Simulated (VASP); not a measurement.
# Ti5WC6 (P-3m1) in VASP: single point with LDA

Aim: the single point of Ti5WC6 with LDA.

Everything below comes from runs of VASP 6.6.1. Logs are shortened: lines on timing, memory, paths and dates and some standing lists are left out, and cuts for length are marked.

### Step 1. The cell of the first run

Symmetry: P-3m1, No. 164, trigonal system. The conventional cell has a = 3.063 Å, b = 3.063 Å, c = 15.072 Å, α = 90.00°, β = 90.00°, γ = 120.00°. Within 2.8 Å of Ti (site symmetry 3m) lie 6 C at 2.15 to 2.18 Å. Ti (site symmetry 3m) has 6 C at 2.16 to 2.18 Å within 2.9 Å. Ti (site symmetry -3m) has 6 C at 2.17 Å within 2.9 Å. Within 2.9 Å of W (site symmetry -3m) lie 6 C at 2.17 Å. Within 2.9 Å of C (site symmetry 3m) lie 3 W at 2.17 Å and 3 Ti at 2.18 Å. C (site symmetry 3m) has 6 Ti at 2.15 to 2.18 Å within 2.8 Å. C (site symmetry 3m) has 6 Ti at 2.16 to 2.17 Å within 2.9 Å.

### Step 2. Single point, LDA

Contents of POSCAR:

```
Ti5WC6
1.0
    3.0634162772      0.0000000000      0.0000000000
   -1.5317081386      2.6529963184      0.0000000000
    0.0000000000      0.0000000000     15.0720932583
Ti W C
5 1 6
Direct
    0.6666666667      0.3333333333      0.6686575328
    0.3333333333      0.6666666667      0.3313424672
    0.6666666667      0.3333333333      0.1652458114
    0.0000000000      0.0000000000      0.0000000000
    0.3333333333      0.6666666667      0.8347541886
    0.0000000000      0.0000000000      0.5000000000
    0.3333333333      0.6666666667      0.5837054389
    0.6666666667      0.3333333333      0.4162945611
    0.0000000000      0.0000000000      0.2499305934
    0.3333333333      0.6666666667      0.0832987516
    0.6666666667      0.3333333333      0.9167012484
    0.0000000000      0.0000000000      0.7500694066
```

Contents of INCAR.step1:

```
PREC = Accurate
ENCUT = 520
EDIFF = 1E-7
ISMEAR = 0
SIGMA = 0.1
LREAL = F
LASPH = T
NELM = 100
ALGO = Normal
ISIF = 2
LWAVE = F
LCHARG = T
LMAXMIX = 4
GGA = CA
NBANDS = 61
```

Contents of KPOINTS.step1:

```
Automatic mesh
0
Gamma
  12 12 4
```

Contents of INCAR.step2:

```
PREC = Accurate
ENCUT = 520
EDIFF = 1E-7
ISMEAR = -5
SIGMA = 0.1
LREAL = F
LASPH = T
NELM = 100
ALGO = Normal
ISIF = 2
LWAVE = F
LCHARG = F
LMAXMIX = 4
GGA = CA
LORBIT = 10
NBANDS = 61
NEDOS = 2001
ICHARG = 11
```

Contents of KPOINTS.step2:

```
Automatic mesh
0
Gamma
  18 18 6
```

Potentials or basis: VASP PAW LDA potentials, release 64 (Ti_sv, W_sv, C).

Command:

```
cat potpaw_LDA.64/Ti_sv/POTCAR potpaw_LDA.64/W_sv/POTCAR potpaw_LDA.64/C/POTCAR > POTCAR
cp INCAR.step1 INCAR
cp KPOINTS.step1 KPOINTS
mpirun -np 1 vasp_std > vasp.out
cp INCAR.step2 INCAR
cp KPOINTS.step2 KPOINTS
mpirun -np 1 vasp_std > vasp.out
```

OUTCAR:

```text
PREC = Accurate
   ENCUT = 520
   EDIFF = 1E-7
   ISMEAR = -5
   LREAL = F
   LASPH = T
   NELM = 100
   ISIF = 2
   GGA = CA
   LORBIT = 10
   ICHARG = 11

 ion  position               nearest neighbor table
   1  0.667  0.333  0.669-  12 2.15  12 2.15  12 2.15   7 2.18   7 2.18   7 2.18   6 3.10   6 3.10
                             6 3.10
   2  0.333  0.667  0.331-   9 2.15   9 2.15   9 2.15   8 2.18   8 2.18   8 2.18   6 3.10   6 3.10
                             6 3.10
   3  0.667  0.333  0.165-  10 2.16  10 2.16  10 2.16   9 2.18   9 2.18   9 2.18
   4  0.000  0.000  0.000-  10 2.17  11 2.17  10 2.17  11 2.17  11 2.17  10 2.17
   5  0.333  0.667  0.835-  11 2.16  11 2.16  11 2.16  12 2.18  12 2.18  12 2.18
   6  0.000  0.000  0.500-   7 2.17   8 2.17   7 2.17   8 2.17   8 2.17   7 2.17   1 3.10   2 3.10
                             2 3.10   1 3.10   2 3.10   1 3.10
   7  0.333  0.667  0.584-   6 2.17   6 2.17   6 2.17   1 2.18   1 2.18   1 2.18
   8  0.667  0.333  0.416-   6 2.17   6 2.17   6 2.17   2 2.18   2 2.18   2 2.18
   9  0.000  0.000  0.250-   2 2.15   2 2.15   2 2.15   3 2.18   3 2.18   3 2.18
  10  0.333  0.667  0.083-   3 2.16   3 2.16   3 2.16   4 2.17   4 2.17   4 2.17
  11  0.667  0.333  0.917-   5 2.16   5 2.16   5 2.16   4 2.17   4 2.17   4 2.17
  12  0.000  0.000  0.750-   1 2.15   1 2.15   1 2.15   5 2.18   5 2.18   5 2.18

  LATTYP: Found a hexagonal cell.
 ALAT       =     3.0634162772
 C/A-ratio  =     4.9200278038

  Lattice vectors:

 A1 = (   3.0634162772,   0.0000000000,   0.0000000000)
 A2 = (  -1.5317081386,   2.6529963184,   0.0000000000)
 A3 = (   0.0000000000,   0.0000000000,  15.0720932583)

Analysis of symmetry for initial positions (statically):
=====================================================================
 Subroutine PRICEL returns:
 Original cell was already a primitive cell.

 Routine SETGRP: Setting up the symmetry group for a
 hexagonal supercell.

 Subroutine GETGRP returns: Found 12 space group operations
 (whereof 12 operations were pure point group operations)
 out of a pool of 24 trial point group operations.

The static configuration has the point symmetry D_3d.

Analysis of symmetry for dynamics (positions and initial velocities):
=====================================================================
 Subroutine PRICEL returns:
 Original cell was already a primitive cell.

 Routine SETGRP: Setting up the symmetry group for a
 hexagonal supercell.

 Subroutine GETGRP returns: Found 12 space group operations
 (whereof 12 operations were pure point group operations)
 out of a pool of 24 trial point group operations.

The dynamic configuration has the point symmetry D_3d.

 Subroutine INISYM returns: Found 12 space group operations
 (whereof 12 operations are pure point group operations),
 and found     1 'primitive' translations

----------------------------------------------------------------------------------------

                                     Primitive cell

  volume of cell :     122.4944

  direct lattice vectors                    reciprocal lattice vectors
     3.063416277  0.000000000  0.000000000     0.326432946  0.188466149  0.000000000
    -1.531708139  2.652996318  0.000000000     0.000000000  0.376932298  0.000000000
     0.000000000  0.000000000 15.072093258     0.000000000  0.000000000  0.066347785

  length of vectors
     3.063416277  3.063416277 15.072093258     0.376932298  0.376932298  0.066347785

  position of ions in fractional coordinates (direct lattice)
     0.666666667  0.333333333  0.668657533
     0.333333333  0.666666667  0.331342467
     0.666666667  0.333333333  0.165245811
     0.000000000  0.000000000  0.000000000
     0.333333333  0.666666667  0.834754189
     0.000000000  0.000000000  0.500000000
     0.333333333  0.666666667  0.583705439
     0.666666667  0.333333333  0.416294561
     0.000000000  0.000000000  0.249930593
     0.333333333  0.666666667  0.083298752
     0.666666667  0.333333333  0.916701248
     0.000000000  0.000000000  0.750069407

  ion indices of the primitive-cell ions
   primitive index   ion index
                 1           1
                 2           2
                 3           3
                 4           4
                 5           5
                 6           6
                 7           7
                 8           8
                 9           9
                10          10
                11          11
                12          12

----------------------------------------------------------------------------------------

 KPOINTS: Automatic mesh

Automatic generation of k-mesh.
 Grid dimensions read from file:
 generate k-points for:   18   18    6

 Generating k-lattice:

  Cartesian coordinates                     Fractional coordinates (reciprocal lattice)
     0.018135164  0.010470342  0.000000000     0.055555556  0.000000000  0.000000000
     0.000000000  0.020940683  0.000000000     0.000000000  0.055555556  0.000000000
     0.000000000  0.000000000  0.011057964     0.000000000  0.000000000  0.166666667

  Length of vectors
     0.020940683  0.020940683  0.011057964

  Shift w.r.t. Gamma in fractional coordinates (k-lattice)
     0.000000000  0.000000000  0.000000000

 TETIRR: Found   2825 inequivalent tetrahedra from    11664

 Subroutine IBZKPT returns following result:
 ===========================================

 Found    202 irreducible k-points:

 Following reciprocal coordinates:
            Coordinates               Weight
  0.000000  0.000000  0.000000      1.000000
  0.055556 -0.000000  0.000000      6.000000
  0.111111 -0.000000  0.000000      6.000000
  0.166667 -0.000000  0.000000      6.000000
  0.222222 -0.000000  0.000000      6.000000
  0.277778 -0.000000  0.000000      6.000000
[... 16 lines left out ...]
  0.333333  0.111111  0.000000     12.000000
  0.388889  0.111111  0.000000     12.000000
 [... further k-points ...]
   k-points           NKPTS =    202   k-points in BZ     NKDIM =    202   number of bands    NBANDS=     61
   number of dos      NEDOS =   2001   number of ions     NIONS =     12
   total plane-waves  NPLWV =  64512
   dimension x,y,z NGX =    24 NGY =   24 NGZ =  112
   dimension x,y,z NGXF=    48 NGYF=   48 NGZF=  224
   ions per type =               5   1   6
   NGX,Y,Z   is equivalent  to a cutoff of  13.02, 13.02, 12.35 a.u.
   NGXF,Y,Z  is equivalent  to a cutoff of  26.05, 26.05, 24.71 a.u.
 SYSTEM =  unknown system
   PREC   = accura    normal or accurate (medium, high low for compatibility)
   ISTART =      0    job   : 0-new  1-cont  2-samecut
   ICHARG =     11    charge: 1-file 2-atom 10-const
   ISPIN  =      1    spin polarized calculation?
   LNONCOLLINEAR =      F non collinear calculations
   LSORBIT =      F    spin-orbit coupling
   LASPH  =      T    aspherical Exc in radial PAW
   ENCUT  =  520.0 eV  38.22 Ry    6.18 a.u.   5.70  5.70 28.02*2*pi/ulx,y,z
   NELM   =    100;   NELMIN=  2; NELMDL=  0     # of ELM steps
   EDIFF  = 0.1E-06   stopping-criterion for ELM
   LREAL  =      F    real-space projection
   EDIFFG = 0.1E-05   stopping-criterion for IOM
   NSW    =      0    number of steps for IOM
   IBRION =     -1    ionic relax: 0-MD 1-quasi-New 2-CG
   NFREE  =      0    steps in history (QN), initial steepest desc. (CG)
   ISIF   =      2    stress and relaxation
   ISYM   =      2    0-nonsym 1-usesym 2-fastsym
   POTIM  = 0.5000    time-step for ionic-motion
   TEBEG  =    0.0;   TEEND  =   0.0 temperature during run
   PSTRESS=    0.0 pullay stress
   NELECT =      98.0000    total number of electrons
   NUPDOWN=      -1.0000    fix difference up-down
   EMIN   =  10.00;   EMAX   =-10.00  energy-range for DOS
   EFERMI =   0.00;   METHOD = LEGACY
   ISMEAR =    -5;   SIGMA  =   0.10  broadening in eV -4-tet -1-fermi 0-gaus
   EFERMI_NEDOS =   21; number of points for ismear=-14 and -15
   IALGO  =     38    algorithm
   IMIX   =      4    mixing-type and parameters
     AMIX     =   0.40;   BMIX     =  1.00
     AMIX_MAG =   1.60;   BMIX_MAG =  1.00
  volume/ion in A,a.u.               =      10.21        68.89
  Fermi-wavevector in a.u.,A,eV,Ry     =   1.519771  2.871950 31.425423  2.309703
  Thomas-Fermi vector in A             =   2.628712
   LORBIT       =     10    0 simple, 1 ext, 2 COOP (PROOUT), +10 PAW based schemes
   GGA     = CA    functional components
   LHFCALC =     F    Hartree Fock is set to
   AEXX    =    0.0000 exact exchange contribution
   IVDW    =     0    specifies the selected vdW correction
   LEPSILON=     F    determine dielectric tensor
   LRPA    =     F    only Hartree local field effects (RPA)
 non-spin polarized calculation
 Fermi weights with tetrahedron method with Bloechl corrections
  energy-cutoff  :      520.00
  volume of cell :      122.49
 maximum number of plane-waves:      3321
 NGX is ok and might be reduce to    24

 number of electron      97.9999990 magnetization

 Free energy of the ion-electron system (eV)
  ---------------------------------------------------
  ext. energy  EPLUGINS =         0.00000000
  ---------------------------------------------------
  free energy    TOTEN  =      -127.00852010 eV

  energy without entropy =     -127.00852010  energy(sigma->0) =     -127.00852010

 E-fermi :   9.9392     XC(G=0): -13.1418

 val. band max:        9.9522321226   @ k =   0.3889   0.1667   0.5000
 cond. band min:       9.9190107401   @ k =   0.0000   0.1667   0.3333
 fundamental gap:     -0.0332213826
 Fermi energy:         9.9392149446

 k-point     1 :       0.0000    0.0000    0.0000
  band No.  band energies     occupation
      1     -64.6639      2.00000
      2     -46.4561      2.00000
      3     -46.4560      2.00000
      4     -46.0764      2.00000
      5     -46.0668      2.00000
      6     -45.9843      2.00000
[... 53 lines left out ...]
     60      11.8344      0.00000
     61      11.8530      0.00000

 k-point     2 :       0.0556   -0.0000    0.0000
  band No.  band energies     occupation
      1     -64.6630      2.00000
      2     -46.4546      2.00000
      3     -46.4544      2.00000
      4     -46.0747      2.00000
      5     -46.0653      2.00000
      6     -45.9830      2.00000
[... 53 lines left out ...]
     60      11.8577      0.00000
     61      11.9604      0.00000

 k-point     3 :       0.1111   -0.0000    0.0000
  band No.  band energies     occupation
      1     -64.6604      2.00000
      2     -46.4500      2.00000
      3     -46.4499      2.00000
      4     -46.0696      2.00000
      5     -46.0609      2.00000
      6     -45.9792      2.00000
[... 1333 lines left out ...]
     60      12.8390      0.00000
     61      12.8895      0.00000

 k-point    24 :       0.3889    0.1111    0.0000
  band No.  band energies     occupation
      1     -64.6336      2.00000
      2     -46.4037      2.00000
      3     -46.4037      2.00000
      4     -46.0173      2.00000
      5     -46.0161      2.00000
      6     -45.9413      2.00000
[... 53 lines left out ...]
     60      12.9202      0.00000
     61      13.0017      0.00000

 [... further k-points ...]

------------------------ aborting loop because EDIFF is reached ----------------------------------------

  FORCE on cell =-STRESS in cart. coord.  units (eV):
  Direction    XX          YY          ZZ          XY          YZ          ZX
  --------------------------------------------------------------------------------------
  -------------------------------------------------------------------------------------
  Total       -9.3829133     -9.3829133     -9.3611906      0.0000000      0.0000000      0.0000000
  in kB     -122.7247195   -122.7247195   -122.4405962      0.0000000      0.0000000      0.0000000
  external PRESSURE =    -122.6300118 kB  Pullay stress =       0.0000000 kB

 VOLUME and BASIS-vectors are now :
 -----------------------------------------------------------------------------
  energy-cutoff  :      520.00
  volume of cell :      122.49
      direct lattice vectors                 reciprocal lattice vectors
     3.063416277  0.000000000  0.000000000     0.326432946  0.188466149  0.000000000
    -1.531708139  2.652996318  0.000000000     0.000000000  0.376932298  0.000000000
     0.000000000  0.000000000 15.072093258     0.000000000  0.000000000  0.066347785

 POSITION                                       TOTAL-FORCE (eV/Angst)
 -----------------------------------------------------------------------------------
      1.53171      0.88433     10.07807         0.000000      0.000000      0.050652
     -0.00000      1.76866      4.99402        -0.000000      0.000000     -0.050652
      1.53171      0.88433      2.49060        -0.000000      0.000000     -0.012754
      0.00000      0.00000      0.00000        -0.000000      0.000000     -0.000000
     -0.00000      1.76866     12.58149         0.000000     -0.000000      0.012754
      0.00000      0.00000      7.53605        -0.000000      0.000000     -0.000000
     -0.00000      1.76866      8.79766        -0.000000     -0.000000     -0.062133
      1.53171      0.88433      6.27443        -0.000000      0.000000      0.062133
      0.00000      0.00000      3.76698        -0.000000      0.000000      0.013978
     -0.00000      1.76866      1.25549        -0.000000     -0.000000      0.002281
      1.53171      0.88433     13.81661        -0.000000      0.000000     -0.002281
      0.00000      0.00000     11.30512        -0.000000     -0.000000     -0.013978
 -----------------------------------------------------------------------------------
    total drift:                               -0.000000      0.000000      0.000000

  FREE ENERGIE OF THE ION-ELECTRON SYSTEM (eV)
  ---------------------------------------------------
  free  energy   TOTEN  =      -127.0085200987 eV

  energy  without entropy=     -127.0085200987  energy(sigma->0) =     -127.00852010

 total charge

# of ion       s       p       d       tot
------------------------------------------
    1        2.194   6.245   1.984  10.423
    2        2.194   6.245   1.984  10.423
    3        2.200   6.249   1.972  10.421
    4        2.200   6.249   1.977  10.426
    5        2.200   6.249   1.972  10.421
    6        2.331   6.400   3.391  12.122
    7        0.869   1.544   0.000   2.413
    8        0.869   1.544   0.000   2.413
    9        0.881   1.508   0.000   2.390
   10        0.885   1.506   0.000   2.391
   11        0.885   1.506   0.000   2.391
   12        0.881   1.508   0.000   2.390
--------------------------------------------------
tot         18.590  46.755  13.281  78.626
```

Run time: 59 min. Hardware: 1 thread of Intel Xeon 8259CL, shared host; peak memory 1.1 GiB.

Results:

- Valence electrons inside the program's atomic spheres: Ti 10.42, 10.43 (each value once); W 12.12; C 2.41, 2.39 (each value once)

Levels at points of the mesh, in eV from the Fermi level:
| k point | band 45 | band 46 | band 47 | band 48 | band 49 | band 50 | band 51 | band 52 | band 53 | band 54 |
| --- | --- | --- | --- | --- | --- | --- | --- | --- | --- | --- |
| (0.00, 0.00, 0.00) | -1.32 | -0.76 | -0.76 | 0.06 | 0.64 | 0.64 | 0.71 | 0.75 | 0.75 | 1.10 |
| (0.50, 0.00, 0.00) | -2.17 | -1.78 | -1.58 | -0.83 | -0.44 | -0.13 | 0.32 | 1.47 | 1.76 | 1.93 |
| (0.00, 0.00, 0.50) | -0.95 | -0.47 | -0.20 | -0.20 | -0.19 | -0.19 | 0.61 | 0.61 | 0.97 | 1.15 |
| (0.50, 0.00, 0.50) | -2.34 | -2.20 | -1.07 | -0.77 | -0.71 | -0.36 | 0.75 | 0.97 | 1.94 | 2.05 |

Caveat: spin-orbit coupling is left out, which moves the levels of the heavy elements.
